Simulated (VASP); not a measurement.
# Si9Cl2O16 in VASP: notebook

The runs below take Si9Cl2O16 through single point, with PBEsol.

All numbers are computed with VASP 6.6.1; they aren't measurements. Logs are shortened: lines on timing, memory, paths and dates and some standing lists are left out, and cuts for length are marked.

## 1. The cell of the first run

The cell holds a slab with vacuum, 27 atoms: a = 5.846 Å, b = 5.308 Å, c = 15.710 Å, α = 90.00°, β = 90.00°, γ = 90.00°.

## 2. Single point, PBEsol

INCAR reads:

```
SYSTEM = Si9Cl2O16
  PREC = Accurate
  ENCUT = 520
  EDIFF = 1E-6
  ISMEAR = -1
  SIGMA = 0.05
  LREAL = Auto
  LASPH = .True.
  NELM = 100
  ALGO = Normal
  ISIF = 2
  LWAVE = .False.
  LCHARG = .False.
  GGA = PS
  NBANDS = 92
```

KPOINTS reads:

```
Automatic mesh
0
Gamma
  2 2 1
  0 0 0
```

POSCAR reads:

```
Si9Cl2O16
1.0
    5.8463590000      0.0000000000      0.0000000000
    0.0000000000      5.3080000000      0.0000000000
    0.0000000000      0.0000000000     15.7098270000
Si O Cl
9 16 2
Direct
    0.0000000000      0.0000000000      0.0636544247
    0.4999999145      0.2500000000      0.0636544247
    0.5055245496      0.0016614544      0.2661168070
   -0.0002581094      0.2568332705      0.2560036466
    0.0000000000      0.5000000000      0.0636544247
    0.4999999145      0.7500000000      0.0636544247
    0.5036969163      0.5004854936      0.2853951224
   -0.0008359049      0.7413662396      0.2562578188
    0.7979653661      1.0134116428      0.4199092708
    0.0050588751     -0.0006996986      0.1784644732
    0.1943999676      0.2500000000      0.0636544247
    0.4970967400     -0.0002466089      0.1316859186
    0.8056000324      0.2500000000      0.0636544247
    0.5478722740      0.0118730219      0.3738995343
    0.6932225681      0.2544981161      0.2471098504
   -0.0196665993     -0.0055785607      0.3311293625
    0.3077390561      0.2470518086      0.2582354981
    0.0080982027      0.5003338357      0.1731250764
    0.1943999676      0.7500000000      0.0636544247
    0.4973290214      0.5001333836      0.1250773163
    0.8056000324      0.7500000000      0.0636544247
    0.5252366473      0.4901401658      0.3863808939
    0.6917356597      0.7459555388      0.2487882266
   -0.0034012622      0.4990915599      0.3223330849
    0.3085108184      0.7540683873      0.2598766365
    0.9787756790      1.2672115674      0.4875132616
    0.7643211784      0.7585610399      0.5144232333
```

Potentials or basis: VASP PAW PBE potentials, release 64 (Si, O, Cl).

The run is started by

```bash
$ cat potpaw_PBE.64/Si/POTCAR potpaw_PBE.64/O/POTCAR potpaw_PBE.64/Cl/POTCAR > POTCAR
$ mpirun -np 1 vasp_std > vasp.out
```

OUTCAR:

```text
SYSTEM = Si9Cl2O16
   PREC = Accurate
   ENCUT = 520
   EDIFF = 1E-6
   ISMEAR = -1
   LREAL = Auto
   LASPH = .True.
   NELM = 100
   ISIF = 2
   GGA = PS

 ion  position               nearest neighbor table
   1  0.000  0.000  0.064-  11 1.75  13 1.75  19 1.75  21 1.75  10 1.80   5 2.65   5 2.65
   2  0.500  0.250  0.064-  20 1.64  12 1.70  11 1.79  13 1.79   6 2.65   6 2.65
   3  0.506  0.002  0.266-  14 1.71  17 1.75  25 1.75  15 1.76  23 1.76  12 2.11   7 2.67   7 2.68
                             9 2.96
   4  1.000  0.257  0.256-  24 1.66  15 1.80  17 1.80  16 1.83  10 1.83  18 1.84   8 2.57   8 2.74
                             9 3.11
   5  0.000  0.500  0.064-  18 1.72  13 1.75  11 1.75  19 1.75  21 1.75   1 2.65   1 2.65
   6  0.500  0.750  0.064-  20 1.64  12 1.70  19 1.79  21 1.79   2 2.65   2 2.65
   7  0.504  0.500  0.285-  22 1.59  23 1.80  25 1.81  15 1.82  17 1.82  20 2.52   3 2.67   3 2.68

   8  0.999  0.741  0.256-  24 1.65  16 1.79  23 1.80  25 1.81  18 1.83  10 1.84   4 2.57   4 2.74

   9  0.798  0.013  0.420-  14 1.63  16 1.76  26 2.02  27 2.02   3 2.96   4 3.11
  10  0.005  0.999  0.178-   1 1.80   4 1.83   8 1.84
  11  0.194  0.250  0.064-   1 1.75   5 1.75   2 1.79
  12  0.497  1.000  0.132-   6 1.70   2 1.70   3 2.11
  13  0.806  0.250  0.064-   1 1.75   5 1.75   2 1.79
  14  0.548  0.012  0.374-   9 1.63   3 1.71
  15  0.693  0.254  0.247-   3 1.76   4 1.80   7 1.82
  16  0.980  0.994  0.331-   9 1.76   8 1.79   4 1.83
  17  0.308  0.247  0.258-   3 1.75   4 1.80   7 1.82
  18  0.008  0.500  0.173-   5 1.72   8 1.83   4 1.84
  19  0.194  0.750  0.064-   1 1.75   5 1.75   6 1.79
  20  0.497  0.500  0.125-   6 1.64   2 1.64   7 2.52
  21  0.806  0.750  0.064-   1 1.75   5 1.75   6 1.79
  22  0.525  0.490  0.386-   7 1.59
  23  0.692  0.746  0.249-   3 1.76   7 1.80   8 1.80
  24  0.997  0.499  0.322-   8 1.65   4 1.66
  25  0.309  0.754  0.260-   3 1.75   7 1.81   8 1.81
  26  0.979  0.267  0.488-   9 2.02
  27  0.764  0.759  0.514-   9 2.02

  LATTYP: Found a simple orthorhombic cell.
 ALAT       =     5.3080000000
 B/A-ratio  =     1.1014240769
 C/A-ratio  =     2.9596509043

  Lattice vectors:

 A1 = (   0.0000000000,  -5.3080000000,   0.0000000000)
 A2 = (   5.8463590000,   0.0000000000,   0.0000000000)
 A3 = (   0.0000000000,   0.0000000000,  15.7098270000)

Analysis of symmetry for initial positions (statically):
=====================================================================
 Subroutine PRICEL returns:
 Original cell was already a primitive cell.

 Routine SETGRP: Setting up the symmetry group for a
 simple orthorhombic supercell.

 Subroutine GETGRP returns: Found  1 space group operations
 (whereof  1 operations were pure point group operations)
 out of a pool of  8 trial point group operations.

The static configuration has the point symmetry C_1 .

Analysis of symmetry for dynamics (positions and initial velocities):
=====================================================================
 Subroutine PRICEL returns:
 Original cell was already a primitive cell.

 Routine SETGRP: Setting up the symmetry group for a
 simple orthorhombic supercell.

 Subroutine GETGRP returns: Found  1 space group operations
 (whereof  1 operations were pure point group operations)
 out of a pool of  8 trial point group operations.

The dynamic configuration has the point symmetry C_1 .

 Subroutine INISYM returns: Found  1 space group operations
 (whereof  1 operations are pure point group operations),
 and found     1 'primitive' translations

----------------------------------------------------------------------------------------

                                     Primitive cell

  volume of cell :     487.5148

  direct lattice vectors                    reciprocal lattice vectors
     5.846359000  0.000000000  0.000000000     0.171046629  0.000000000  0.000000000
     0.000000000  5.308000000  0.000000000     0.000000000  0.188394876  0.000000000
     0.000000000  0.000000000 15.709827000     0.000000000  0.000000000  0.063654425

  length of vectors
     5.846359000  5.308000000 15.709827000     0.171046629  0.188394876  0.063654425

  position of ions in fractional coordinates (direct lattice)
     0.000000000  0.000000000  0.063654425
     0.499999915  0.250000000  0.063654425
     0.505524550  0.001661454  0.266116807
     0.999741891  0.256833271  0.256003647
     0.000000000  0.500000000  0.063654425
     0.499999915  0.750000000  0.063654425
[... 19 lines left out ...]
     0.978775679  0.267211567  0.487513262
     0.764321178  0.758561040  0.514423233

  ion indices of the primitive-cell ions
   primitive index   ion index
                 1           1
                 2           2
                 3           3
                 4           4
                 5           5
                 6           6
[... 19 lines left out ...]
                26          26
                27          27

----------------------------------------------------------------------------------------

 KPOINTS: Automatic mesh

Automatic generation of k-mesh.
 Grid dimensions read from file:
 generate k-points for:    2    2    1

 Generating k-lattice:

  Cartesian coordinates                     Fractional coordinates (reciprocal lattice)
     0.085523315  0.000000000  0.000000000     0.500000000  0.000000000  0.000000000
     0.000000000  0.094197438  0.000000000     0.000000000  0.500000000  0.000000000
     0.000000000  0.000000000  0.063654425     0.000000000  0.000000000  1.000000000

  Length of vectors
     0.085523315  0.094197438  0.063654425

  Shift w.r.t. Gamma in fractional coordinates (k-lattice)
     0.000000000  0.000000000  0.000000000

 Subroutine IBZKPT returns following result:
 ===========================================

 Found      4 irreducible k-points:

 Following reciprocal coordinates:
            Coordinates               Weight
  0.000000  0.000000  0.000000      1.000000
  0.500000  0.000000  0.000000      1.000000
  0.000000  0.500000  0.000000      1.000000
  0.500000  0.500000  0.000000      1.000000
   k-points           NKPTS =      4   k-points in BZ     NKDIM =      4   number of bands    NBANDS=     92
   number of dos      NEDOS =    301   number of ions     NIONS =     27
   total plane-waves  NPLWV = 230400
   dimension x,y,z NGX =    48 NGY =   40 NGZ =  120
   dimension x,y,z NGXF=    96 NGYF=   80 NGZF=  240
   ions per type =               9  16   2
   NGX,Y,Z   is equivalent  to a cutoff of  13.65, 12.53, 12.70 a.u.
   NGXF,Y,Z  is equivalent  to a cutoff of  27.30, 25.06, 25.40 a.u.
 SYSTEM =  Si9Cl2O16
   PREC   = accura    normal or accurate (medium, high low for compatibility)
   ISTART =      0    job   : 0-new  1-cont  2-samecut
   ICHARG =      2    charge: 1-file 2-atom 10-const
   ISPIN  =      1    spin polarized calculation?
   LNONCOLLINEAR =      F non collinear calculations
   LSORBIT =      F    spin-orbit coupling
   LASPH  =      T    aspherical Exc in radial PAW
   ENCUT  =  520.0 eV  38.22 Ry    6.18 a.u.  10.87  9.87 29.21*2*pi/ulx,y,z
   NELM   =    100;   NELMIN=  2; NELMDL= -5     # of ELM steps
   EDIFF  = 0.1E-05   stopping-criterion for ELM
   LREAL  =      T    real-space projection
   EDIFFG = 0.1E-04   stopping-criterion for IOM
   NSW    =      0    number of steps for IOM
   IBRION =     -1    ionic relax: 0-MD 1-quasi-New 2-CG
   NFREE  =      0    steps in history (QN), initial steepest desc. (CG)
   ISIF   =      2    stress and relaxation
   ISYM   =      2    0-nonsym 1-usesym 2-fastsym
   POTIM  = 0.5000    time-step for ionic-motion
   TEBEG  =    0.0;   TEEND  =   0.0 temperature during run
   PSTRESS=    0.0 pullay stress
   NELECT =     146.0000    total number of electrons
   NUPDOWN=      -1.0000    fix difference up-down
   EMIN   =  10.00;   EMAX   =-10.00  energy-range for DOS
   EFERMI =   0.00;   METHOD = LEGACY
   ISMEAR =    -1;   SIGMA  =   0.05  broadening in eV -4-tet -1-fermi 0-gaus
   EFERMI_NEDOS =   21; number of points for ismear=-14 and -15
   IALGO  =     38    algorithm
   IMIX   =      4    mixing-type and parameters
     AMIX     =   0.40;   BMIX     =  1.00
     AMIX_MAG =   1.60;   BMIX_MAG =  1.00
  volume/ion in A,a.u.               =      18.06       121.85
  Fermi-wavevector in a.u.,A,eV,Ry     =   1.095292  2.069801 16.322422  1.199664
  Thomas-Fermi vector in A             =   2.231613
   LORBIT       =      0    0 simple, 1 ext, 2 COOP (PROOUT), +10 PAW based schemes
   GGA     = PS    functional components
   LHFCALC =     F    Hartree Fock is set to
   AEXX    =    0.0000 exact exchange contribution
   IVDW    =     0    specifies the selected vdW correction
   LEPSILON=     F    determine dielectric tensor
   LRPA    =     F    only Hartree local field effects (RPA)
 non-spin polarized calculation
  energy-cutoff  :      520.00
  volume of cell :      487.51
 maximum number of plane-waves:     13160
 NGX is ok and might be reduce to    48
   NGX = 21   NGY = 19   NGZ = 59

 number of electron     145.9999996 magnetization

 Free energy of the ion-electron system (eV)
  ---------------------------------------------------
  ext. energy  EPLUGINS =         0.00000000
  ---------------------------------------------------
  free energy    TOTEN  =      -194.87798321 eV

  energy without entropy =     -194.80399958  energy(sigma->0) =     -194.84099139

 E-fermi :   1.3062     XC(G=0):  -7.0434

 val. band max:        1.1917559342   @ k =   0.5000   0.5000   0.0000
 cond. band min:       1.3240461776   @ k =   0.5000   0.0000   0.0000
 fundamental gap:      0.1322902434
 Fermi energy:         1.3061890955

 k-point     1 :       0.0000    0.0000    0.0000
  band No.  band energies     occupation
      1     -23.1155      2.00000
      2     -21.5699      2.00000
      3     -20.9467      2.00000
      4     -20.9100      2.00000
      5     -20.0405      2.00000
      6     -20.0128      2.00000
[... 77 lines left out ...]
     84       7.3664      0.00000
     85       7.5883      0.00000

 k-point     2 :       0.5000    0.0000    0.0000
  band No.  band energies     occupation
      1     -22.8810      2.00000
      2     -21.6808      2.00000
      3     -21.4931      2.00000
      4     -20.4261      2.00000
      5     -20.2038      2.00000
      6     -20.1749      2.00000
[... 77 lines left out ...]
     84       7.3608      0.00000
     85       7.7158      0.00000

 k-point     3 :       0.0000    0.5000    0.0000
  band No.  band energies     occupation
      1     -22.4902      2.00000
      2     -22.4337      2.00000
      3     -20.5122      2.00000
      4     -20.5078      2.00000
      5     -20.4195      2.00000
      6     -20.0807      2.00000
[... 77 lines left out ...]
     84       7.8784      0.00000
     85       7.9474      0.00000

 k-point     4 :       0.5000    0.5000    0.0000
  band No.  band energies     occupation
      1     -22.2899      2.00000
      2     -22.2601      2.00000
      3     -21.1250      2.00000
      4     -21.0098      2.00000
      5     -19.9827      2.00000
      6     -19.7310      2.00000
[... 77 lines left out ...]
     84       7.5498      0.00000
     85       8.1473      0.00000
 [bands above 85 left out]

------------------------ aborting loop because EDIFF is reached ----------------------------------------

  FORCE on cell =-STRESS in cart. coord.  units (eV):
  Direction    XX          YY          ZZ          XY          YZ          ZX
  --------------------------------------------------------------------------------------
  -------------------------------------------------------------------------------------
  Total       17.2928842      7.9708851      0.4515945     -0.6219754     -0.0056326      0.0991630
  in kB       56.8316439     26.1956592      1.4841282     -2.0440711     -0.0185110      0.3258909
  external PRESSURE =      28.1704771 kB  Pullay stress =       0.0000000 kB

 VOLUME and BASIS-vectors are now :
 -----------------------------------------------------------------------------
  energy-cutoff  :      520.00
  volume of cell :      487.51
      direct lattice vectors                 reciprocal lattice vectors
     5.846359000  0.000000000  0.000000000     0.171046629  0.000000000  0.000000000
     0.000000000  5.308000000  0.000000000     0.000000000  0.188394876  0.000000000
     0.000000000  0.000000000 15.709827000     0.000000000  0.000000000  0.063654425

 POSITION                                       TOTAL-FORCE (eV/Angst)
 -----------------------------------------------------------------------------------
      0.00000      0.00000      1.00000         0.161550     -0.008330      5.799667
      2.92318      1.32700      1.00000        -0.082395     -1.628782     -0.174815
      2.95548      0.00882      4.18065        -0.033854     -0.007160     -0.095879
      5.84485      1.36327      4.02177         0.022854     -0.075043     -0.067605
      0.00000      2.65400      1.00000         0.165381      0.008833      5.502553
      2.92318      3.98100      1.00000        -0.088191      1.628854     -0.206064
[... 19 lines left out ...]
      5.72227      1.41836      7.65875        -0.020052     -0.022663     -0.018601
      4.46850      4.02644      8.08150         0.006125      0.018719     -0.027455
 -----------------------------------------------------------------------------------
    total drift:                                0.005794     -0.005781      0.004854

  FREE ENERGIE OF THE ION-ELECTRON SYSTEM (eV)
  ---------------------------------------------------
  free  energy   TOTEN  =      -194.8779832118 eV

  energy  without entropy=     -194.8039995758  energy(sigma->0) =     -194.84099139
```

Run time: 4.5 min. Hardware: 1 thread of Intel Xeon 6975P-C (Granite Rapids), shared host; peak memory 0.53 GiB.

Results:

* Free energy: -194.8780 eV
* Largest force: 5.802 eV/Å
* Band gap on the k mesh: zero (bands 73 and 74 overlap by 0.25 eV)

Forces in eV/Å, atoms in the order of the input:
```
Si   0.162 -0.008  5.800
Si  -0.082 -1.629 -0.175
Si  -0.034 -0.007 -0.096
Si   0.023 -0.075 -0.068
Si   0.165  0.009  5.503
Si  -0.088  1.629 -0.206
Si  -0.041  0.006 -0.242
Si   0.022  0.079 -0.070
Si   0.110  0.008  0.174
O    0.003  0.001  0.037
O   -1.694 -0.220 -2.948
O   -0.007  0.004  0.101
O    1.618 -0.147 -2.660
O   -0.078  0.005 -0.016
O    0.022  0.015  0.009
O   -0.005 -0.002 -0.007
O   -0.018  0.018  0.002
O    0.001 -0.001  0.059
O   -1.684  0.220 -2.977
O   -0.002 -0.002  0.106
O    1.603  0.146 -2.679
O    0.030 -0.013  0.241
O    0.023 -0.012  0.007
O   -0.011  0.001  0.153
O   -0.024 -0.019 -0.003
Cl  -0.020 -0.023 -0.019
Cl   0.006  0.019 -0.027
```

Levels at points of the mesh, in eV from the Fermi level:
```tsv
k point	band 70	band 71	band 72	band 73	band 74	band 75
(0.00, 0.00, 0.00)	-0.94	-0.49	-0.18	0.03	0.06	0.58
(0.50, 0.00, 0.00)	-0.61	-0.47	-0.29	0.02	0.36	0.82
(0.00, 0.50, 0.00)	-0.80	-0.60	-0.42	-0.30	-0.22	0.70
(0.50, 0.50, 0.00)	-0.80	-0.49	-0.19	-0.11	0.08	0.55
```

Caveat: the k points lie up to 0.59 Å⁻¹ apart; the PAW data sets were made with another functional, which shifts forces and pressure a little.

## 3. Single point, PBEsol

INCAR reads:

```
ALGO = Normal ; EDIFF = 1E-6
ENCUT = 520 ; GGA = PS
ISIF = 2 ; ISMEAR = -1
LASPH = T ; LCHARG = F
LREAL = Auto ; LWAVE = F
NBANDS = 92 ; NELM = 80
PREC = Accurate ; SIGMA = 0.05
```

KPOINTS reads:

```
k-points
0
Gamma
  2 2 1
```

POSCAR reads:

```
Si9Cl2O16
1.0
    5.8463590000      0.0000000000      0.0000000000
    0.0000000000      5.3080000000      0.0000000000
    0.0000000000      0.0000000000     15.7098270000
Si O Cl
9 16 2
Direct
    0.0000000000      0.0000000000      0.0636544247
    0.4999999145      0.2500000000      0.0636544247
    0.5102115693     -0.0069415976      0.2670166896
   -0.0011212107      0.2431891485      0.2590181292
    0.0000000000      0.5000000000      0.0636544247
    0.4999999145      0.7500000000      0.0636544247
    0.5080243960      0.4939048606      0.2836264206
    0.0023081032      0.7311639035      0.2543918529
    0.7924017324      0.9108741522      0.4236391018
    0.0086527358     -0.0045337227      0.1772806282
    0.1943999676      0.2500000000      0.0636544247
    0.4962907683     -0.0004229465      0.1309413528
    0.8056000324      0.2500000000      0.0636544247
    0.5599938355     -0.0011412962      0.3740837503
    0.6946597019      0.2473100980      0.2465488003
   -0.0242109662     -0.0253677468      0.3280591823
    0.3103170708      0.2381610776      0.2620117968
    0.0112158696      0.4944600603      0.1734217697
    0.1943999676      0.7500000000      0.0636544247
    0.4966036126      0.4994142803      0.1248531890
    0.8056000324      0.7500000000      0.0636544247
    0.5537898032      0.5008040693      0.3839495495
    0.6937753908      0.7380844009      0.2447454705
   -0.0015826945      0.4913530520      0.3235239319
    0.3121205865      0.7452172193      0.2596360864
    1.0757351712      1.0191105878      0.4933152351
    0.6450525874      0.7460721552      0.5305184456
```

Potentials or basis: VASP PAW PBE potentials, release 64 (Si, O, Cl).

The run is started by

```bash
$ cat potpaw_PBE.64/Si/POTCAR potpaw_PBE.64/O/POTCAR potpaw_PBE.64/Cl/POTCAR > POTCAR
$ mpirun -np 1 vasp_std > vasp.out
```

Run time: 4.7 min. Hardware: 1 thread of Intel Xeon 6975P-C (Granite Rapids), shared host; peak memory 0.53 GiB.

The run converged. Its results:

```
Free energy            : -193.9747 eV
Largest force          : 5.985 eV/Å
Band gap on the k mesh : zero (bands 73 and 74 overlap by 0.17 eV)
```

Forces on the atoms (eV/Å):
```
Si   0.249  0.022  5.980
Si  -0.120 -1.642 -0.217
Si  -0.009 -0.008 -0.045
Si   0.023 -0.060 -0.056
Si   0.242 -0.074  5.731
Si  -0.112  1.492 -0.177
Si  -0.006  0.004 -0.244
Si   0.028  0.050 -0.092
Si  -0.002 -0.084  0.262
O    0.026  0.004  0.065
O   -1.659 -0.225 -3.173
O   -0.002  0.006  0.114
O    1.571 -0.145 -2.737
O   -0.031  0.045  0.071
O    0.000  0.014 -0.011
O   -0.009  0.006 -0.016
O   -0.006  0.029  0.003
O    0.024 -0.017  0.050
O   -1.683  0.082 -3.130
O   -0.005  0.000  0.141
O    1.595  0.025 -2.718
O    0.111  0.103  0.226
O    0.010 -0.001 -0.021
O    0.007  0.011  0.129
O   -0.008 -0.020 -0.013
Cl  -0.247  0.351 -0.109
Cl   0.015  0.031 -0.011
```

Levels at points of the mesh, in eV from the Fermi level:
| k point | band 71 | band 72 | band 73 | band 74 | band 75 | band 76 |
| --- | --- | --- | --- | --- | --- | --- |
| (0.00, 0.00, 0.00) | -0.36 | -0.25 | 0.02 | 0.09 | 0.59 | 1.27 |
| (0.50, 0.00, 0.00) | -0.44 | -0.27 | 0.00 | 0.38 | 0.83 | 1.94 |
| (0.00, 0.50, 0.00) | -0.48 | -0.39 | -0.28 | -0.15 | 0.71 | 0.74 |
| (0.50, 0.50, 0.00) | -0.35 | -0.22 | -0.09 | 0.09 | 0.56 | 0.59 |

Caveat: the k points lie up to 0.59 Å⁻¹ apart; the PAW data sets were made with another functional, which shifts forces and pressure a little.

(Continued in part 2 of 2.)
